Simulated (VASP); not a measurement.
# ZrSi2 in VASP: a series of runs

ZrSi2 is run at these levels: PBE, r2SCAN; tasks: single point.

Program: VASP 6.6.1. These are calculated values, not measurements. Logs are shortened: lines on timing, memory, paths and dates and some standing lists are left out, and cuts for length are marked.

### Step 1. The cell of the first run

It takes space group I4/mmm (No. 139, tetragonal). The conventional cell has a = 3.336 Å, b = 3.336 Å, c = 9.264 Å, α = 90.00°, β = 90.00°, γ = 90.00°. Zr (site symmetry 4/mmm) has 10 Si at 2.87 to 2.94 Å and 4 Zr at 3.34 Å within 3.8 Å. Within 3.6 Å of Si (site symmetry 4mm) lie 9 Si at 2.61 to 3.52 Å and 5 Zr at 2.87 to 2.94 Å.

### Step 2. Single point, PBE (17.18 Å³/atom)

Contents of INCAR:

```
SYSTEM = ZrSi2
  PREC = Accurate
  ENCUT = 520
  EDIFF = 1E-6
  ISMEAR = 0
  SIGMA = 0.05
  LREAL = .False.
  LASPH = .True.
  NELM = 60
  ALGO = Normal
  ISIF = 2
  LWAVE = .False.
  LCHARG = .True.
  GGA = PE
  LELF = .True.
  LVHAR = .True.
  NBANDS = 17
```

Contents of KPOINTS:

```
Automatic mesh
0
Gamma
  14 14 14
  0 0 0
```

Contents of POSCAR:

```
ZrSi2
1.0
   -1.6679478073      1.6679478073      4.6318720193
    1.6679478073     -1.6679478073      4.6318720193
    1.6679478073      1.6679478073     -4.6318720193
Zr Si
1 2
Direct
    0.0000000000      0.0000000000      0.0000000000
    0.3098160555      0.3098160555      0.0000000000
    0.6901839445      0.6901839445      0.0000000000
```

Potentials or basis: VASP PAW PBE potentials, release 64 (Zr_sv, Si).

Launch:

```console
cat potpaw_PBE.64/Zr_sv/POTCAR potpaw_PBE.64/Si/POTCAR > POTCAR
mpirun -np 1 vasp_std > vasp.out
```

OUTCAR:

```text
SYSTEM = ZrSi2
   PREC = Accurate
   ENCUT = 520
   EDIFF = 1E-6
   ISMEAR = 0
   LREAL = .False.
   LASPH = .True.
   NELM = 60
   ISIF = 2
   GGA = PE

 ion  position               nearest neighbor table
   1  0.000  0.000  0.000-   2 2.87   3 2.87   3 2.94   2 2.94   3 2.94   3 2.94   3 2.94   2 2.94
                             2 2.94   2 2.94
   2  0.310  0.310  0.000-   3 2.61   3 2.61   3 2.61   3 2.61   1 2.87   1 2.94   1 2.94   1 2.94
                             1 2.94
   3  0.690  0.690  0.000-   2 2.61   2 2.61   2 2.61   2 2.61   1 2.87   1 2.94   1 2.94   1 2.94
                             1 2.94

  LATTYP: Found a body centered tetragonal cell.
 ALAT       =     3.3358956146
 C/A-ratio  =     2.7769885838

  Lattice vectors:

 A1 = (  -1.6679478073,   1.6679478073,   4.6318720193)
 A2 = (   1.6679478073,  -1.6679478073,   4.6318720193)
 A3 = (   1.6679478073,   1.6679478073,  -4.6318720193)

Analysis of symmetry for initial positions (statically):
=====================================================================
 Subroutine PRICEL returns:
 Original cell was already a primitive cell.

 Routine SETGRP: Setting up the symmetry group for a
 body centered tetragonal supercell.

 Subroutine GETGRP returns: Found 16 space group operations
 (whereof 16 operations were pure point group operations)
 out of a pool of 16 trial point group operations.

The static configuration has the point symmetry D_4h.

Analysis of symmetry for dynamics (positions and initial velocities):
=====================================================================
 Subroutine PRICEL returns:
 Original cell was already a primitive cell.

 Routine SETGRP: Setting up the symmetry group for a
 body centered tetragonal supercell.

 Subroutine GETGRP returns: Found 16 space group operations
 (whereof 16 operations were pure point group operations)
 out of a pool of 16 trial point group operations.

The dynamic configuration has the point symmetry D_4h.

 Subroutine INISYM returns: Found 16 space group operations
 (whereof 16 operations are pure point group operations),
 and found     1 'primitive' translations

----------------------------------------------------------------------------------------

                                     Primitive cell

  volume of cell :      51.5444

  direct lattice vectors                    reciprocal lattice vectors
    -1.667947807  1.667947807  4.631872019     0.000000000  0.299769572  0.107947715
     1.667947807 -1.667947807  4.631872019     0.299769572  0.000000000  0.107947715
     1.667947807  1.667947807 -4.631872019     0.299769572  0.299769572  0.000000000

  length of vectors
     5.197916715  5.197916715  5.197916715     0.318613410  0.318613410  0.423938194

  position of ions in fractional coordinates (direct lattice)
     0.000000000  0.000000000  0.000000000
     0.309816056  0.309816056  0.000000000
     0.690183944  0.690183944  0.000000000

  ion indices of the primitive-cell ions
   primitive index   ion index
                 1           1
                 2           2
                 3           3

----------------------------------------------------------------------------------------

 KPOINTS: Automatic mesh

Automatic generation of k-mesh.
 Grid dimensions read from file:
 generate k-points for:   14   14   14

 Generating k-lattice:

  Cartesian coordinates                     Fractional coordinates (reciprocal lattice)
     0.000000000  0.021412112  0.007710551     0.071428571  0.000000000  0.000000000
     0.021412112  0.000000000  0.007710551     0.000000000  0.071428571  0.000000000
     0.021412112  0.021412112  0.000000000     0.000000000  0.000000000  0.071428571

  Length of vectors
     0.022758101  0.022758101  0.030281300

  Shift w.r.t. Gamma in fractional coordinates (k-lattice)
     0.000000000  0.000000000  0.000000000

 Subroutine IBZKPT returns following result:
 ===========================================

 Found    244 irreducible k-points:

 Following reciprocal coordinates:
            Coordinates               Weight
  0.000000  0.000000  0.000000      1.000000
  0.071429  0.000000  0.000000      8.000000
  0.142857 -0.000000  0.000000      8.000000
  0.214286  0.000000  0.000000      8.000000
  0.285714  0.000000 -0.000000      8.000000
  0.357143  0.000000  0.000000      8.000000
[... 16 lines left out ...]
  0.214286  0.142857  0.000000     16.000000
  0.285714  0.142857  0.000000     16.000000
 [... further k-points ...]
   k-points           NKPTS =    244   k-points in BZ     NKDIM =    244   number of bands    NBANDS=     17
   number of dos      NEDOS =    301   number of ions     NIONS =      3
   total plane-waves  NPLWV =  64000
   dimension x,y,z NGX =    40 NGY =   40 NGZ =   40
   dimension x,y,z NGXF=    80 NGYF=   80 NGZF=   80
   ions per type =               1   2
   NGX,Y,Z   is equivalent  to a cutoff of  12.79, 12.79, 12.79 a.u.
   NGXF,Y,Z  is equivalent  to a cutoff of  25.59, 25.59, 25.59 a.u.
 SYSTEM =  ZrSi2
   PREC   = accura    normal or accurate (medium, high low for compatibility)
   ISTART =      0    job   : 0-new  1-cont  2-samecut
   ICHARG =      2    charge: 1-file 2-atom 10-const
   ISPIN  =      1    spin polarized calculation?
   LNONCOLLINEAR =      F non collinear calculations
   LSORBIT =      F    spin-orbit coupling
   LASPH  =      T    aspherical Exc in radial PAW
   ENCUT  =  520.0 eV  38.22 Ry    6.18 a.u.   9.66  9.66  9.66*2*pi/ulx,y,z
   NELM   =     60;   NELMIN=  2; NELMDL= -5     # of ELM steps
   EDIFF  = 0.1E-05   stopping-criterion for ELM
   LREAL  =      F    real-space projection
   EDIFFG = 0.1E-04   stopping-criterion for IOM
   NSW    =      0    number of steps for IOM
   IBRION =     -1    ionic relax: 0-MD 1-quasi-New 2-CG
   NFREE  =      0    steps in history (QN), initial steepest desc. (CG)
   ISIF   =      2    stress and relaxation
   ISYM   =      2    0-nonsym 1-usesym 2-fastsym
   POTIM  = 0.5000    time-step for ionic-motion
   TEBEG  =    0.0;   TEEND  =   0.0 temperature during run
   PSTRESS=    0.0 pullay stress
   NELECT =      20.0000    total number of electrons
   NUPDOWN=      -1.0000    fix difference up-down
   EMIN   =  10.00;   EMAX   =-10.00  energy-range for DOS
   EFERMI =   0.00;   METHOD = LEGACY
   ISMEAR =     0;   SIGMA  =   0.05  broadening in eV -4-tet -1-fermi 0-gaus
   EFERMI_NEDOS =   21; number of points for ismear=-14 and -15
   IALGO  =     38    algorithm
   IMIX   =      4    mixing-type and parameters
     AMIX     =   0.40;   BMIX     =  1.00
     AMIX_MAG =   1.60;   BMIX_MAG =  1.00
  volume/ion in A,a.u.               =      17.18       115.95
  Fermi-wavevector in a.u.,A,eV,Ry     =   1.194055  2.256437 19.398744  1.425767
  Thomas-Fermi vector in A             =   2.330054
   LORBIT       =      0    0 simple, 1 ext, 2 COOP (PROOUT), +10 PAW based schemes
   GGA     = PE    functional components
   LHFCALC =     F    Hartree Fock is set to
   AEXX    =    0.0000 exact exchange contribution
   IVDW    =     0    specifies the selected vdW correction
   LEPSILON=     F    determine dielectric tensor
   LRPA    =     F    only Hartree local field effects (RPA)
 non-spin polarized calculation
 Gauss-broadening in eV      SIGMA  =   0.05
  energy-cutoff  :      520.00
  volume of cell :       51.54
 maximum number of plane-waves:      1414
   NGX = 19   NGY = 19   NGZ = 19

 number of electron      20.0000000 magnetization

 Free energy of the ion-electron system (eV)
  ---------------------------------------------------
  ext. energy  EPLUGINS =         0.00000000
  ---------------------------------------------------
  free energy    TOTEN  =       -20.51187209 eV

  energy without entropy =      -20.50865843  energy(sigma->0) =      -20.51026526

 E-fermi :   9.3373     XC(G=0): -11.2004

 val. band max:        9.3342246711   @ k =  -0.3571   0.4286   0.3571
 cond. band min:       9.3378018663   @ k =  -0.2143   0.4286   0.1429
 fundamental gap:      0.0035771952
 Fermi energy:         9.3372631951

 k-point     1 :       0.0000    0.0000    0.0000
  band No.  band energies     occupation
      1     -39.1878      2.00000
      2     -17.2984      2.00000
      3     -17.0667      2.00000
      4     -17.0667      2.00000
      5      -2.5544      2.00000
      6       5.1092      2.00000
[... 9 lines left out ...]
     16      14.4221      0.00000
     17      14.4221      0.00000

 k-point     2 :       0.0714    0.0000    0.0000
  band No.  band energies     occupation
      1     -39.1863      2.00000
      2     -17.2963      2.00000
      3     -17.0863      2.00000
      4     -17.0650      2.00000
      5      -2.4762      2.00000
      6       4.8336      2.00000
[... 9 lines left out ...]
     16      14.2011      0.00000
     17      14.6812      0.00000

 k-point     3 :       0.1429   -0.0000    0.0000
  band No.  band energies     occupation
      1     -39.1821      2.00000
      2     -17.2906      2.00000
      3     -17.1407      2.00000
      4     -17.0601      2.00000
      5      -2.2444      2.00000
      6       4.4943      2.00000
[... 9 lines left out ...]
     16      14.0937      0.00000
     17      15.3900      0.00000

 k-point     4 :       0.2143    0.0000    0.0000
  band No.  band energies     occupation
      1     -39.1761      2.00000
      2     -17.2823      2.00000
      3     -17.2184      2.00000
      4     -17.0531      2.00000
      5      -1.8673      2.00000
      6       4.0511      2.00000
[... 9 lines left out ...]
     16      14.3457      0.00000
     17      16.4240      0.00000

 k-point     5 :       0.2857    0.0000   -0.0000
  band No.  band energies     occupation
      1     -39.1694      2.00000
      2     -17.3036      2.00000
      3     -17.2726      2.00000
      4     -17.0453      2.00000
      5      -1.3574      2.00000
      6       3.3941      2.00000
[... 9 lines left out ...]
     16      14.6596      0.00000
     17      15.9735      0.00000

 k-point     6 :       0.3571    0.0000    0.0000
  band No.  band energies     occupation
      1     -39.1633      2.00000
      2     -17.3788      2.00000
      3     -17.2643      2.00000
      4     -17.0383      2.00000
      5      -0.7311      2.00000
      6       2.5698      2.00000
[... 9 lines left out ...]
     16      14.7592      0.00000
     17      15.3171      0.00000

 k-point     7 :       0.4286    0.0000    0.0000
  band No.  band energies     occupation
      1     -39.1591      2.00000
      2     -17.4303      2.00000
      3     -17.2584      2.00000
      4     -17.0334      2.00000
      5      -0.0109      2.00000
      6       1.6991      2.00000
[... 9 lines left out ...]
     16      14.7599      0.00000
     17      14.9601      0.00000

 k-point     8 :       0.5000    0.0000   -0.0000
  band No.  band energies     occupation
      1     -39.1576      2.00000
      2     -17.4486      2.00000
      3     -17.2563      2.00000
      4     -17.0316      2.00000
      5       0.6378      2.00000
      6       0.9962      2.00000
[... 9 lines left out ...]
     16      14.8576      0.00000
     17      14.8597      0.00000
[... 203 lines left out ...]
      1     -39.1746      2.00000
      2     -17.2789      2.00000
      3     -17.2163      2.00000
      4     -17.0721      2.00000
      5      -1.8343      2.00000
      6       4.2231      2.00000
[... 9 lines left out ...]
     16      14.6731      0.00000
     17      16.0438      0.00000

 k-point    20 :      -0.1429    0.0714    0.0000
  band No.  band energies     occupation
      1     -39.1807      2.00000
      2     -17.2875      2.00000
      3     -17.1389      2.00000
      4     -17.0793      2.00000
      5      -2.1980      2.00000
      6       4.7324      2.00000
[... 9 lines left out ...]
     16      14.5059      0.00000
     17      15.3512      0.00000

 k-point    21 :      -0.0714    0.0714    0.0000
  band No.  band energies     occupation
      1     -39.1848      2.00000
      2     -17.2937      2.00000
      3     -17.0859      2.00000
      4     -17.0831      2.00000
      5      -2.4141      2.00000
      6       5.0157      2.00000
[... 9 lines left out ...]
     16      14.4306      0.00000
     17      14.6028      0.00000

 k-point    22 :       0.1429    0.1429    0.0000
  band No.  band energies     occupation
      1     -39.1765      2.00000
      2     -17.2844      2.00000
      3     -17.1377      2.00000
      4     -17.1289      2.00000
      5      -1.8884      2.00000
      6       4.0690      2.00000
[... 9 lines left out ...]
     16      14.8330      0.00000
     17      15.4206      0.00000

 k-point    23 :       0.2143    0.1429    0.0000
  band No.  band energies     occupation
      1     -39.1705      2.00000
      2     -17.2764      2.00000
      3     -17.2104      2.00000
      4     -17.1250      2.00000
      5      -1.5026      2.00000
      6       3.8632      2.00000
[... 9 lines left out ...]
     16      15.0877      0.00000
     17      15.5907      0.00000

 k-point    24 :       0.2857    0.1429    0.0000
  band No.  band energies     occupation
      1     -39.1638      2.00000
      2     -17.2946      2.00000
      3     -17.2664      2.00000
      4     -17.1164      2.00000
      5      -0.9959      2.00000
      6       3.4620      2.00000
[... 9 lines left out ...]
     16      14.7115      0.00000
     17      16.1168      0.00000

 [... further k-points ...]

------------------------ aborting loop because EDIFF is reached ----------------------------------------

  FORCE on cell =-STRESS in cart. coord.  units (eV):
  Direction    XX          YY          ZZ          XY          YZ          ZX
  --------------------------------------------------------------------------------------
  -------------------------------------------------------------------------------------
  Total       -1.4947378     -1.4947378     -1.4867589      0.0000000      0.0000000     -0.0000000
  in kB      -46.4615989    -46.4615989    -46.2135864      0.0000000      0.0000000     -0.0000000
  external PRESSURE =     -46.3789280 kB  Pullay stress =       0.0000000 kB

 VOLUME and BASIS-vectors are now :
 -----------------------------------------------------------------------------
  energy-cutoff  :      520.00
  volume of cell :       51.54
      direct lattice vectors                 reciprocal lattice vectors
    -1.667947807  1.667947807  4.631872019     0.000000000  0.299769572  0.107947715
     1.667947807 -1.667947807  4.631872019     0.299769572  0.000000000  0.107947715
     1.667947807  1.667947807 -4.631872019     0.299769572  0.299769572  0.000000000

 POSITION                                       TOTAL-FORCE (eV/Angst)
 -----------------------------------------------------------------------------------
      0.00000      0.00000      0.00000        -0.000000     -0.000000      0.000000
      0.00000      0.00000      2.87006         0.000000      0.000000     -0.005106
      0.00000      0.00000      6.39369         0.000000      0.000000      0.005106
 -----------------------------------------------------------------------------------
    total drift:                                0.000000      0.000000     -0.000000

  FREE ENERGIE OF THE ION-ELECTRON SYSTEM (eV)
  ---------------------------------------------------
  free  energy   TOTEN  =       -20.5118720923 eV

  energy  without entropy=      -20.5086584301  energy(sigma->0) =      -20.51026526
```

Run time: 7.7 min. Hardware: 1 thread of AMD EPYC 9R14 (Zen 4), shared host; peak memory 0.35 GiB.

Results:

| Item | Value |
| --- | --- |
| Free energy | -20.5119 eV |
| Pressure | -4.6 GPa |
| Largest force | 0.005 eV/Å |
| Band gap on the k mesh | zero (bands 10 and 11 overlap by 1.41 eV) |

Forces on the atoms (eV/Å):
```
Zr   0.000  0.000  0.000
Si   0.000  0.000 -0.005
Si   0.000  0.000  0.005
```

Caveat: the cell stands under tension.

### Step 3. Single point, PBE (17.68 Å³/atom)

This run uses another cell than the first one, of 17.68 Å³/atom.

Contents of INCAR:

```
SYSTEM = ZrSi2
ALGO     = Normal         ! electronic algorithm
EDIFF    = 1E-7           ! SCF threshold, eV
ENCUT    = 520            ! plane-wave cutoff, eV
GGA      = PE             ! functional
ISIF     = 2              ! what is computed and relaxed
ISMEAR   = 0              ! smearing method
LASPH    = .TRUE.         ! aspherical terms in the spheres
LCHARG   = .TRUE.         ! write CHGCAR
LELF     = .TRUE.         ! ELF
LREAL    = .FALSE.        ! projectors in reciprocal space
LVHAR    = .TRUE.       
LWAVE    = .FALSE.        ! write WAVECAR
NBANDS   = 17             ! bands
NELM     = 60             ! most SCF steps
PREC     = Accurate       ! precision mode
SIGMA    = 0.05           ! smearing width, eV
```

Contents of KPOINTS:

```
k-points
0
G
  14 14 14
  0 0 0
```

Contents of POSCAR:

```
ZrSi2
1.0
   -1.6857070351      1.6857070351      4.6656021718
    1.6857070351     -1.6857070351      4.6656021718
    1.6857070351      1.6857070351     -4.6656021718
Zr Si
1 2
Direct
    0.0000000000      0.0000000000      0.0000000000
    0.3096195337      0.3096195337      0.0000000000
    0.6903804663      0.6903804663      0.0000000000
```

Potentials or basis: VASP PAW PBE potentials, release 64 (Zr_sv, Si).

Launch:

```console
cat potpaw_PBE.64/Zr_sv/POTCAR potpaw_PBE.64/Si/POTCAR > POTCAR
mpirun -np 1 vasp_std > vasp.out
```

Wall time 8.7 min (1 thread of AMD EPYC 9R14 (Zen 4), shared host); peak memory 0.35 GiB.

The run converged. Its results:

- Free energy: -20.4555 eV
- Pressure: -7.5 GPa
- Largest force: 0.005 eV/Å
- Band gap on the k mesh: zero (bands 10 and 11 overlap by 1.34 eV)

Forces on the atoms (eV/Å):
```
Zr   0.000  0.000  0.000
Si   0.000  0.000 -0.005
Si   0.000  0.000  0.005
```

Levels at points of the mesh, in eV from the Fermi level:
```csv
k point,band 8,band 9,band 10,band 11,band 12,band 13
"(0.00, 0.00, 0.00)",-1.18,-1.18,-0.77,2.05,3.37,3.39
"(0.50, 0.00, 0.00)",-2.96,-0.87,0.25,1.89,2.62,3.68
"(0.50, 0.50, 0.00)",-4.69,-3.04,-1.41,0.58,1.17,3.21
"(0.50, 0.50, 0.50)",-1.06,-0.22,-0.22,1.52,1.52,2.14
```

Caveat: the cell stands under tension.

### Step 4. Single point, PBE (18.17 Å³/atom)

This run uses another cell than the first one, of 18.17 Å³/atom.

Contents of INCAR:

```
SYSTEM = ZrSi2
ALGO = Normal ; EDIFF = 1E-6
ENCUT = 520 ; GGA = PE
ISIF = 2 ; ISMEAR = 0
LASPH = .TRUE. ; LCHARG = .FALSE.
LREAL = .FALSE. ; LWAVE = .FALSE.
NBANDS = 17 ; NELM = 60
PREC = Accurate ; SIGMA = 0.05
```

KPOINTS is that of step 3.

Contents of POSCAR:

```
ZrSi2
1.0
   -1.7031937977      1.7031937977      4.6984290890
    1.7031937977     -1.7031937977      4.6984290890
    1.7031937977      1.7031937977     -4.6984290890
Zr Si
1 2
Direct
    0.0000000000      0.0000000000      0.0000000000
    0.3093954497      0.3093954497      0.0000000000
    0.6906045503      0.6906045503      0.0000000000
```

Launch:

```console
cat potpaw_PBE.64/Zr_sv/POTCAR potpaw_PBE.64/Si/POTCAR > POTCAR
mpirun -np 1 vasp_std > vasp.out
```

Run time: 6.8 min. Hardware: 1 thread of AMD EPYC 9R14 (Zen 4), shared host; peak memory 0.36 GiB.

Results (log left out):

```
Free energy            : -20.3742 eV
Pressure               : -10.0 GPa
Largest force          : 0.004 eV/Å
Band gap on the k mesh : zero (bands 10 and 11 overlap by 1.28 eV)
```

Forces in eV/Å, atoms in the order of the input:
```
Zr   0.000  0.000  0.000
Si   0.000  0.000 -0.004
Si   0.000  0.000  0.004
```

Levels at points of the mesh, in eV from the Fermi level:
```csv
k point,band 8,band 9,band 10,band 11,band 12,band 13
"(0.00, 0.00, 0.00)",-1.18,-1.18,-0.72,1.87,3.27,3.43
"(0.50, 0.00, 0.00)",-2.92,-0.83,0.24,1.84,2.54,3.56
"(0.50, 0.50, 0.00)",-4.59,-2.96,-1.32,0.56,1.14,3.13
"(0.50, 0.50, 0.50)",-1.04,-0.25,-0.25,1.49,1.49,2.13
```

Caveat: the cell stands under tension.

[end of part 1 of 2]
